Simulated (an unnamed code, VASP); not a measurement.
CdTe in VASP and in the unnamed code

File POSCAR:

```
CdTe
1.0
    0.0000000000      3.3191162261      3.3191162261
    3.3191162261      0.0000000000      3.3191162261
    3.3191162261      3.3191162261      0.0000000000
Cd Te
1 1
Direct
    0.0000000000      0.0000000000      0.0000000000
    0.2500000000      0.2500000000      0.2500000000
```

Contents of INCAR.step1:

```
SYSTEM = CdTe
PREC = Accurate
ENCUT = 520
EDIFF = 1E-5
ISMEAR = 0
SIGMA = 0.02
LREAL = .FALSE.
LASPH = .TRUE.
NELM = 80
ALGO = Normal
ISIF = 2
LWAVE = .TRUE.
LCHARG = .FALSE.
NBANDS = 16
GGA = PE
```

INCAR.step2

```
SYSTEM = CdTe
PREC = Accurate
ENCUT = 520
EDIFF = 1E-7
ISMEAR = 0
SIGMA = 0.02
LREAL = .FALSE.
LASPH = .TRUE.
NELM = 80
ALGO = Normal
ISIF = 2
LWAVE = .FALSE.
LCHARG = .FALSE.
GGA = PE
LHFCALC = .TRUE.
HFSCREEN = 0.2079
PRECFOCK = Normal
NBANDS = 16
ISTART = 1
```

Contents of KPOINTS:

```
regular mesh
0
G
  4 4 4
  0 0 0
```

Input for the unnamed code:

```yaml
crystal:
  lattice:
    - [0.0, 3.3191162261, 3.3191162261]
    - [3.3191162261, 0.0, 3.3191162261]
    - [3.3191162261, 3.3191162261, 0.0]
  atoms:
    - { symbol: Cd, position: [0.0, 0.0, 0.0] }
    - { symbol: Te, position: [0.25, 0.25, 0.25] }
basis:
  ecutwfc: 420
kpoints:
  mp_grid: { grid: [4, 4, 4] }
hamiltonian:
  xc: hse06
scf:
  occupations: { method: gaussian, width: 0.02 }
output:
  forces: true
  stress: true
  eigenvalues: true
```

Alike in both runs: task single point; functional HSE06; k mesh 4 × 4 × 4; occupations gaussian, width 0.02 eV; no spin polarisation.

|  | VASP | unnamed code |
| --- | --- | --- |
| version | VASP 6.6.1 | unnamed code |
| potentials or method | VASP PAW PBE potentials, release 64 (Cd, Te) | scalar-relativistic, plane waves, PAW |
| plane-wave cutoff (eV) | 520 | 420 |
| valence electrons in the cell | 18 | 36 |

|  | VASP | unnamed code | unnamed code less VASP |
| --- | --- | --- | --- |
| gap on the k mesh at the Fermi level (eV) | 1.33 | 1.40 | +0.078 |
| least direct gap on the mesh (eV) | 1.33 | 1.40 | +0.078 |
| pressure (GPa) | -1.1 | -1.1 | +0.04 |

With one functional, cell and mesh, what is left measures potentials, basis and numerics. VASP's potentials hold 18 valence electrons a cell and the unnamed code's 36, so a difference there can come from the potentials and not from the codes. The unnamed code's warnings: stress exchange threshold loose, stress scf threshold loose.

Spin-orbit coupling is off throughout.

Run times:

|  | VASP | unnamed code |
| --- | --- | --- |
| wall time | not given | 7.8 s |
| run on | 1 core | 4 threads |
| processor | Intel Xeon Platinum 8259CL (Skylake/Cascade Lake) | Intel Xeon Platinum 8375C (Ice Lake) |
| launch command | `mpirun -np 1 vasp_std > vasp.out` | `dft run input.yaml --threads 4 --pin off --max-ram 10240MiB --backend cpu --events-out ev --progress --plain --runs-dir out` |

Each time is that of a single run on a shared host, so it is rough. A time includes anything else that the run computed. The unnamed code was a development build.
